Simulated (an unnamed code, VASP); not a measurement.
**Mg: VASP beside the unnamed code**

INCAR

```
ALGO = Normal
EDIFF = 1E-6
ENCUT = 520
GGA = PE
GGA_COMPAT = F
ISIF = 2
ISMEAR = 0
LASPH = T
LCHARG = F
LREAL = F
LWAVE = F
NBANDS = 7
NELM = 120
PREC = Accurate
SIGMA = 0.1
```

File KPOINTS:

```
k-points
0
Gamma
  8 8 8
```

The input POSCAR:

```
Mg
1.0
    0.0000000000      3.2319988239      3.2319988239
    3.2319988239      0.0000000000      3.2319988239
    3.2319988239      3.2319988239      0.0000000000
Mg
1
Direct
    0.0000000000      0.0000000000      0.0000000000
```

Input for the unnamed code:

```yaml
crystal:
  lattice:
    - [0.0, 3.2319988239, 3.2319988239]
    - [3.2319988239, 0.0, 3.2319988239]
    - [3.2319988239, 3.2319988239, 0.0]
  atoms:
    - { symbol: Mg, position: [0.0, 0.0, 0.0] }
basis:
  ecutwfc: 420
  fft_grid_basis: typed
kpoints:
  mp_grid: { grid: [8, 8, 8] }
hamiltonian:
  xc: pbe
scf:
  occupations: { method: gaussian, width: 0.1 }
output:
  forces: true
  stress: true
  eigenvalues: true
  bader: true
  write_density: true
  volumetric_format: npy
```

Alike in both runs: task single point; functional PBE; k mesh 8 × 8 × 8; occupations gaussian, width 0.1 eV; no spin polarisation.

|  | VASP | unnamed code |
| --- | --- | --- |
| version | VASP 6.6.1 | unnamed code |
| potentials or method | VASP PAW PBE potentials, release 64 (Mg) | scalar-relativistic, plane waves, PAW |
| plane-wave cutoff (eV) | 520 | 420 |
| valence electrons in the cell | 2 | 10 |

```csv
,VASP,unnamed code,unnamed code less VASP
gap on the k mesh at the Fermi level (eV),0.18,0.18,-0.003
```

VASP's potentials hold 2 valence electrons a cell and the unnamed code's 10, so a difference there can come from the potentials and not from the codes.

How long it took:

|  | VASP | unnamed code |
| --- | --- | --- |
| wall time | not given | 2.6 s |
| run on | 1 core | 1 thread |
| processor | Intel Xeon Platinum 8259CL (Skylake/Cascade Lake) | Arm Neoverse V1 |
| launch command | `mpirun -np 1 vasp_std > vasp.out` | `dft run input.yaml --threads 1 --pin off --max-ram 2560MiB --backend cpu --events-out ev --progress --plain --runs-dir out` |

Each run was timed once on a host shared with other jobs, which can slow it. A run may also have computed things that aren't shown. The unnamed code was a development build.
